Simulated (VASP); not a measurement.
Runs of VASP 6.6.1 on ZnO. The structure is that of space group P6_3mc (No. 186), or close to it. The cells are those of the table. 

```tsv
cell	gap on the mesh (eV)	pressure (GPa)	largest force (eV/Å)
a = 3.249, b = 3.249, c = 5.206 Å, angles 90.0, 90.0, 120.0°, 4 atoms	0.74	-6.3	0.06
a = 3.136, b = 3.136, c = 5.589 Å, angles 90.0, 90.0, 120.0°, 4 atoms	0.53	(c)	0.50
a = 3.172, b = 3.172, c = 5.463 Å, angles 90.0, 90.0, 120.0°, 4 atoms	(b)	-5.4	0.38
a = 3.210, b = 3.210, c = 5.335 Å, angles 90.0, 90.0, 120.0°, 4 atoms	0.69	(a)	0.20
```

Alike in all rows: task single point; level LDA; potentials or basis VASP PAW LDA potentials, release 64 (Zn, O); no spin polarisation; k mesh 7 × 7 × 4; cutoff (eV) 600; smearing gaussian 0.05 eV.

Problem. Fill in the values left out.

Solution. (a) -6.1; (b) 0.61; (c) -4.3.

Caveats: semilocal functionals underestimate gaps, and a narrow one can read as zero; the cell stands under tension (at least some runs); the stress differs along the axes, from -17 to 2 GPa (at least some runs); the stress differs along the axes, from -14 to -1 GPa (at least some runs); the stress differs along the axes, from -10 to -4 GPa (at least some runs).

Time and hardware: 4 timed runs behind this (LDA single point; inputs of 4 atoms) took 23 to 59 s of wall time each, on one MPI rank of Intel Xeon (Emerald Rapids) or Intel Xeon 8481C. Launch command: `mpirun -np 1 vasp_std > vasp.out`. The hosts were shared, so the times are rough.
